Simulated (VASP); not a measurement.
Set up this calculation in VASP 6.6.1, as the native input.

```yaml
Task: single point
Functional: r2SCAN
Potentials_or_basis: VASP PAW PBE potentials, release 64 (Cr_pv)
Cutoff: 550 eV
k_mesh: 15 × 15 × 15
Occupations: methfessel-paxton, width 0.03 eV
Spin: no spin polarisation
Dipole_correction: no
Further_INCAR_settings: ALGO = Normal; EDIFF = 1e-06; NBANDS = 12
```

Cr:

```
CELL_PARAMETERS angstrom
-1.41496 1.41496 1.41496
1.41496 -1.41496 1.41496
1.41496 1.41496 -1.41496
ATOMIC_POSITIONS crystal
Cr 0.00000 0.00000 0.00000
```

One way to write it, as run:

POSCAR

```
Cr
1.0
   -1.4149597590      1.4149597590      1.4149597590
    1.4149597590     -1.4149597590      1.4149597590
    1.4149597590      1.4149597590     -1.4149597590
Cr
1
Direct
    0.0000000000      0.0000000000      0.0000000000
```

INCAR.step1

```
PREC = Accurate
ENCUT = 550
ISMEAR = 1
SIGMA = 0.03
LREAL = F
LASPH = T
NELM = 120
NBANDS = 12
GGA = PE
ALGO = Normal
EDIFF = 1E-5
LWAVE = T
LCHARG = F
GGA_COMPAT = F
```

INCAR.step2

```
PREC = Accurate
ENCUT = 550
EDIFF = 1E-6
ISMEAR = 1
SIGMA = 0.03
LREAL = F
LASPH = T
NELM = 120
ALGO = Normal
ISIF = 2
LWAVE = F
LCHARG = F
METAGGA = R2SCAN
LMIXTAU = T
NBANDS = 12
ISTART = 1
GGA_COMPAT = F
```

KPOINTS

```
Automatic mesh
0
Gamma
  15 15 15
```

Potentials or basis: VASP PAW PBE potentials, release 64 (Cr_pv).

The run is started by

```sh
$ cat potpaw_PBE.64/Cr_pv/POTCAR > POTCAR
$ cp INCAR.step1 INCAR
$ mpirun -np 1 vasp_std > vasp.out
$ cp INCAR.step2 INCAR
$ mpirun -np 1 vasp_std > vasp.out
```

It gave:

```yaml
Pressure: 0.5 GPa
Band_gap_on_the_k_mesh: zero (band 6 reaches 13.62 eV, above the bottom of band 7 at 10.20 eV)
```

Caveat: the PAW data sets were made with another functional, which shifts forces and pressure a little; the run has no spin polarisation.

Run time: 31 s on 1 thread of Intel(R) Xeon(R) 6975P-C (Granite Rapids), on a shared host, peak memory 0.14 GiB.
